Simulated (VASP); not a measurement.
# EuTiSe2 (P6/mmm) in VASP: single point with PBE

Aim: the single point of EuTiSe2 with PBE.

All numbers are computed with VASP 6.6.1; they aren't measurements. Logs are shortened: lines on timing, memory, paths and dates and some standing lists are left out, and cuts for length are marked.

## (1) The cell of the first run

It takes space group P6/mmm (No. 191, hexagonal). The conventional cell has a = 4.347 Å, b = 4.347 Å, c = 6.968 Å, α = 90.00°, β = 90.00°, γ = 120.00°. Within 3.3 Å of Eu (site symmetry 6/mmm) lie 6 Se at 2.51 Å. Within 4.6 Å of Ti (site symmetry 6/mmm) lie 2 Eu at 3.48 Å and 12 Se at 4.29 Å and 6 Ti at 4.35 Å. Within 3.3 Å of Se (site symmetry -6m2) lie 3 Se at 2.51 Å and 3 Eu at 2.51 Å.

The cell was generated, and may not be a known phase.

## (2) Single point, PBE, collinear spin, ferromagnetic start

INCAR reads:

```
SYSTEM = EuTiSe2
PREC = Accurate
ENCUT = 690
EDIFF = 1E-6
ISMEAR = 0
SIGMA = 0.1
LREAL = .FALSE.
LASPH = .TRUE.
NELM = 300
ALGO = All
ISIF = 2
LWAVE = .FALSE.
LCHARG = .FALSE.
ISPIN = 2
MAGMOM = 7 1 0 0
LORBIT = 11
LMAXMIX = 6
GGA = PE
NBANDS = 32
GGA_COMPAT = .FALSE.
ISEARCH = 1
KPAR = 4
```

KPOINTS reads:

```
regular mesh
0
G
  6 6 4
  0 0 0
```

POSCAR reads:

```
EuTiSe2
1.0
    4.3472679600      0.0000000000      0.0000000000
   -2.1736339800      3.7648444900      0.0000000000
    0.0000000000      0.0000000000      6.9682494400
Eu Ti Se
1 1 2
Direct
    0.0000000000      0.0000000000      0.5000000000
    0.0000000000      0.0000000000      0.0000000000
    0.3333333300      0.6666666700      0.5000000000
    0.6666666700      0.3333333300      0.5000000000
```

Potentials or basis: VASP PAW PBE potentials, release 64 (Eu, Ti_sv, Se).

Launch:

```bash
$ cat potpaw_PBE.64/Eu/POTCAR potpaw_PBE.64/Ti_sv/POTCAR potpaw_PBE.64/Se/POTCAR > POTCAR
$ mpirun -np 4 vasp_std > vasp.out
```

OUTCAR:

```text
SYSTEM = EuTiSe2
   PREC = Accurate
   ENCUT = 690
   EDIFF = 1E-6
   ISMEAR = 0
   LREAL = .FALSE.
   LASPH = .TRUE.
   NELM = 300
   ISIF = 2
   ISPIN = 2
   LORBIT = 11
   GGA = PE

 ion  position               nearest neighbor table
   1  0.000  0.000  0.500-   3 2.51   4 2.51   3 2.51   4 2.51   4 2.51   3 2.51
   2  0.000  0.000  0.000-
   3  0.333  0.667  0.500-   4 2.51   1 2.51   4 2.51   1 2.51   1 2.51   4 2.51
   4  0.667  0.333  0.500-   3 2.51   1 2.51   3 2.51   1 2.51   1 2.51   3 2.51

  LATTYP: Found a hexagonal cell.
 ALAT       =     4.3472679600
 C/A-ratio  =     1.6029031346

  Lattice vectors:

 A1 = (   4.3472679600,   0.0000000000,   0.0000000000)
 A2 = (  -2.1736339800,   3.7648444900,   0.0000000000)
 A3 = (   0.0000000000,   0.0000000000,   6.9682494400)

Analysis of symmetry for initial positions (statically):
=====================================================================
 Subroutine PRICEL returns:
 Original cell was already a primitive cell.

 Routine SETGRP: Setting up the symmetry group for a
 hexagonal supercell.

 Subroutine GETGRP returns: Found 24 space group operations
 (whereof 24 operations were pure point group operations)
 out of a pool of 24 trial point group operations.

The static configuration has the point symmetry D_6h.

Analysis of symmetry for dynamics (positions and initial velocities):
=====================================================================
 Subroutine PRICEL returns:
 Original cell was already a primitive cell.

 Routine SETGRP: Setting up the symmetry group for a
 hexagonal supercell.

 Subroutine GETGRP returns: Found 24 space group operations
 (whereof 24 operations were pure point group operations)
 out of a pool of 24 trial point group operations.

The dynamic configuration has the point symmetry D_6h.

Analysis of structural, dynamic, and magnetic symmetry:
=====================================================================
 Subroutine PRICEL returns:
 Original cell was already a primitive cell.

 Routine SETGRP: Setting up the symmetry group for a
 hexagonal supercell.

 Subroutine GETGRP returns: Found 24 space group operations
 (whereof 24 operations were pure point group operations)
 out of a pool of 24 trial point group operations.

The overall configuration has the point symmetry D_6h.

 Subroutine INISYM returns: Found 24 space group operations
 (whereof 24 operations are pure point group operations),
 and found     1 'primitive' translations

----------------------------------------------------------------------------------------

                                     Primitive cell

  volume of cell :     114.0479

  direct lattice vectors                    reciprocal lattice vectors
     4.347267960  0.000000000  0.000000000     0.230029529  0.132807610  0.000000000
    -2.173633980  3.764844490  0.000000000     0.000000000  0.265615221  0.000000000
     0.000000000  0.000000000  6.968249440     0.000000000  0.000000000  0.143508066

  length of vectors
     4.347267960  4.347267960  6.968249440     0.265615221  0.265615221  0.143508066

  position of ions in fractional coordinates (direct lattice)
     0.000000000  0.000000000  0.500000000
     0.000000000  0.000000000  0.000000000
     0.333333330  0.666666670  0.500000000
     0.666666670  0.333333330  0.500000000

  ion indices of the primitive-cell ions
   primitive index   ion index
                 1           1
                 2           2
                 3           3
                 4           4

----------------------------------------------------------------------------------------

 KPOINTS: regular mesh

Automatic generation of k-mesh.
 Grid dimensions read from file:
 generate k-points for:    6    6    4

 Generating k-lattice:

  Cartesian coordinates                     Fractional coordinates (reciprocal lattice)
     0.038338255  0.022134602  0.000000000     0.166666667 -0.000000000  0.000000000
     0.000000000  0.044269203  0.000000000     0.000000000  0.166666667  0.000000000
     0.000000000  0.000000000  0.035877016     0.000000000  0.000000000  0.250000000

  Length of vectors
     0.044269203  0.044269203  0.035877016

  Shift w.r.t. Gamma in fractional coordinates (k-lattice)
     0.000000000  0.000000000  0.000000000

 Subroutine IBZKPT returns following result:
 ===========================================

 Found     21 irreducible k-points:

 Following reciprocal coordinates:
            Coordinates               Weight
  0.000000  0.000000  0.000000      1.000000
  0.166667  0.000000  0.000000      6.000000
  0.333333 -0.000000  0.000000      6.000000
  0.500000 -0.000000  0.000000      3.000000
  0.166667  0.166667  0.000000      6.000000
  0.333333  0.166667  0.000000     12.000000
[... 13 lines left out ...]
  0.333333  0.166667  0.500000     12.000000
  0.333333  0.333333  0.500000      2.000000
   k-points           NKPTS =     21   k-points in BZ     NKDIM =     21   number of bands    NBANDS=     32
   number of dos      NEDOS =    301   number of ions     NIONS =      4
   total plane-waves  NPLWV =  96000
   dimension x,y,z NGX =    40 NGY =   40 NGZ =   60
   dimension x,y,z NGXF=    80 NGYF=   80 NGZF=  120
   ions per type =               1   1   2
   NGX,Y,Z   is equivalent  to a cutoff of  15.30, 15.30, 14.31 a.u.
   NGXF,Y,Z  is equivalent  to a cutoff of  30.59, 30.59, 28.63 a.u.
 SYSTEM =  EuTiSe2
   PREC   = accura    normal or accurate (medium, high low for compatibility)
   ISTART =      0    job   : 0-new  1-cont  2-samecut
   ICHARG =      2    charge: 1-file 2-atom 10-const
   ISPIN  =      2    spin polarized calculation?
   LNONCOLLINEAR =      F non collinear calculations
   LSORBIT =      F    spin-orbit coupling
   LASPH  =      T    aspherical Exc in radial PAW
   ENCUT  =  690.0 eV  50.71 Ry    7.12 a.u.   9.31  9.31 14.92*2*pi/ulx,y,z
   NELM   =    300;   NELMIN=  2; NELMDL= -5     # of ELM steps
   EDIFF  = 0.1E-05   stopping-criterion for ELM
   LREAL  =      F    real-space projection
   EDIFFG = 0.1E-04   stopping-criterion for IOM
   NSW    =      0    number of steps for IOM
   IBRION =     -1    ionic relax: 0-MD 1-quasi-New 2-CG
   NFREE  =      0    steps in history (QN), initial steepest desc. (CG)
   ISIF   =      2    stress and relaxation
   ISYM   =      2    0-nonsym 1-usesym 2-fastsym
   POTIM  = 0.5000    time-step for ionic-motion
   TEBEG  =    0.0;   TEEND  =   0.0 temperature during run
   PSTRESS=    0.0 pullay stress
   NELECT =      41.0000    total number of electrons
   NUPDOWN=      -1.0000    fix difference up-down
   EMIN   =  10.00;   EMAX   =-10.00  energy-range for DOS
   EFERMI =   0.00;   METHOD = LEGACY
   ISMEAR =     0;   SIGMA  =   0.10  broadening in eV -4-tet -1-fermi 0-gaus
   EFERMI_NEDOS =   21; number of points for ismear=-14 and -15
   IALGO  =     58    algorithm
   IMIX   =      4    mixing-type and parameters
     AMIX     =   0.40;   BMIX     =  1.00
     AMIX_MAG =   1.60;   BMIX_MAG =  1.00
  volume/ion in A,a.u.               =      28.51       192.41
  Fermi-wavevector in a.u.,A,eV,Ry     =   1.164056  2.199746 18.436241  1.355026
  Thomas-Fermi vector in A             =   2.300598
   LORBIT       =     11    0 simple, 1 ext, 2 COOP (PROOUT), +10 PAW based schemes
   GGA     = PE    functional components
   LHFCALC =     F    Hartree Fock is set to
   AEXX    =    0.0000 exact exchange contribution
   IVDW    =     0    specifies the selected vdW correction
   LEPSILON=     F    determine dielectric tensor
   LRPA    =     F    only Hartree local field effects (RPA)
 spin polarized calculation
 Gauss-broadening in eV      SIGMA  =   0.10
  energy-cutoff  :      690.00
  volume of cell :      114.05
 maximum number of plane-waves:      4716
 NGX is ok and might be reduce to    40

 number of electron      41.0000002 magnetization       9.4552388

 Free energy of the ion-electron system (eV)
  ---------------------------------------------------
  ext. energy  EPLUGINS =         0.00000000
  ---------------------------------------------------
  free energy    TOTEN  =       -19.83255039 eV

  energy without entropy =      -19.79614851  energy(sigma->0) =      -19.81434945

 E-fermi :   3.5959     XC(G=0):  -8.9503

 val. band max:        3.5868293458   @ k =   0.3333  -0.0000   0.5000
 cond. band min:       3.6047937204   @ k =   0.5000  -0.0000   0.2500
 fundamental gap:      0.0179643746
 Fermi energy:         3.5959082554

 spin component 1

 k-point     1 :       0.0000    0.0000    0.0000
  band No.  band energies     occupation
      1     -54.5212      1.00000
      2     -37.7453      1.00000
      3     -30.8528      1.00000
      4     -30.7817      1.00000
      5     -30.7817      1.00000
      6     -17.0698      1.00000
[... 724 lines left out ...]
     31       6.1174      0.00000
     32       7.6267      0.00000
 Fermi energy:         3.5959082554

 spin component 2

 k-point     1 :       0.0000    0.0000    0.0000
  band No.  band energies     occupation
      1     -52.6796      1.00000
      2     -34.8309      1.00000
      3     -29.1102      1.00000
      4     -28.8953      1.00000
      5     -28.8953      1.00000
      6     -15.1024      1.00000
[... 724 lines left out ...]
     31       7.5867      0.00000
     32       9.3703      0.00000

------------------------ aborting loop because EDIFF is reached ----------------------------------------

  FORCE on cell =-STRESS in cart. coord.  units (eV):
  Direction    XX          YY          ZZ          XY          YZ          ZX
  --------------------------------------------------------------------------------------
  -------------------------------------------------------------------------------------
  Total       28.3722823     28.3722823     -0.9474934      0.0000000      0.0000000      0.0000000
  in kB      398.5820297    398.5820296    -13.3106612      0.0000000      0.0000000      0.0000000
  external PRESSURE =     261.2844661 kB  Pullay stress =       0.0000000 kB

 VOLUME and BASIS-vectors are now :
 -----------------------------------------------------------------------------
  energy-cutoff  :      690.00
  volume of cell :      114.05
      direct lattice vectors                 reciprocal lattice vectors
     4.347267960  0.000000000  0.000000000     0.230029529  0.132807610  0.000000000
    -2.173633980  3.764844490  0.000000000     0.000000000  0.265615221  0.000000000
     0.000000000  0.000000000  6.968249440     0.000000000  0.000000000  0.143508066

 POSITION                                       TOTAL-FORCE (eV/Angst)
 -----------------------------------------------------------------------------------
      0.00000      0.00000      3.48412        -0.000000      0.000000      0.000000
      0.00000      0.00000      0.00000        -0.000000      0.000000      0.000000
     -0.00000      2.50990      3.48412         0.000000      0.000000      0.000000
      2.17363      1.25495      3.48412         0.000000     -0.000000      0.000000
 -----------------------------------------------------------------------------------
    total drift:                               -0.000000      0.000000      0.000000

  FREE ENERGIE OF THE ION-ELECTRON SYSTEM (eV)
  ---------------------------------------------------
  free  energy   TOTEN  =       -19.8325503910 eV

  energy  without entropy=      -19.7961535611  energy(sigma->0) =      -19.81435198

 total charge

# of ion       s       p       d       f       tot
--------------------------------------------------
    1        2.083   5.759   1.005   6.491  15.339
    2        2.192   5.947   1.914   0.000  10.053
    3        1.509   2.457   0.117   0.000   4.083
    4        1.509   2.457   0.117   0.000   4.083
--------------------------------------------------
tot          7.293  16.621   3.153   6.491  33.558

 magnetization (x)

# of ion       s       p       d       f       tot
--------------------------------------------------
    1       -0.000  -0.071   0.165   6.306   6.400
    2        0.033   0.019   1.840   0.000   1.892
    3       -0.005   0.009   0.013   0.000   0.018
    4       -0.005   0.009   0.013   0.000   0.018
--------------------------------------------------
tot          0.023  -0.033   2.031   6.306   8.327
```

It took 22 min on 4 MPI ranks of AMD EPYC 7R43 (Zen 3), shared host; peak memory 0.66 GiB.

Results:

| Property | Result |
| --- | --- |
| Free energy | -19.8326 eV |
| Pressure | 26.1 GPa |
| Net moment | 9.46 μB per cell |
| Site moments | Eu +6.40; Ti +1.89; Se +0.02 μB |
| Valence electrons inside the program's atomic spheres | Eu 15.34; Ti 10.05; Se 4.08 |

Levels at points of the mesh, in eV from the Fermi level:
Spin up:
| k point | band 22 | band 23 | band 24 | band 25 | band 26 | band 27 | band 28 | band 29 |
| --- | --- | --- | --- | --- | --- | --- | --- | --- |
| (0.00, 0.00, 0.00) | -0.52 | -0.14 | -0.14 | -0.04 | 0.09 | 0.09 | 1.72 | 1.72 |
| (0.50, 0.00, 0.00) | -0.72 | -0.57 | -0.41 | -0.16 | 0.09 | 0.31 | 0.44 | 0.63 |
| (0.00, 0.00, 0.50) | -0.51 | -0.14 | -0.14 | -0.06 | 0.03 | 0.21 | 0.21 | 1.89 |
| (0.50, 0.00, 0.50) | -0.61 | -0.51 | -0.10 | -0.02 | 0.24 | 0.31 | 0.51 | 0.94 |
Spin down:
```csv
k point,band 11,band 12,band 13,band 14,band 15,band 16,band 17,band 18,band 19,band 20
"(0.00, 0.00, 0.00)",-7.59,-7.59,-4.95,-2.22,-0.08,0.87,1.35,1.35,1.68,1.68
"(0.50, 0.00, 0.00)",-5.17,-4.78,-4.32,-2.61,-1.26,-0.39,0.05,0.93,0.97,1.09
"(0.00, 0.00, 0.50)",-7.59,-7.59,-5.10,-0.86,-0.10,-0.08,1.48,1.48,1.53,1.64
"(0.50, 0.00, 0.50)",-5.17,-4.81,-4.31,-2.72,-1.26,0.05,0.73,0.80,1.44,1.44
```

Caveat: the stress differs along the axes, from -1 to 40 GPa; spin-orbit coupling is left out, which moves the levels of the heavy elements; a cell with one magnetic atom can't hold antiferromagnetic order, which such compounds often take; semilocal functionals describe open f shells poorly, which spoils levels, moments and volumes.
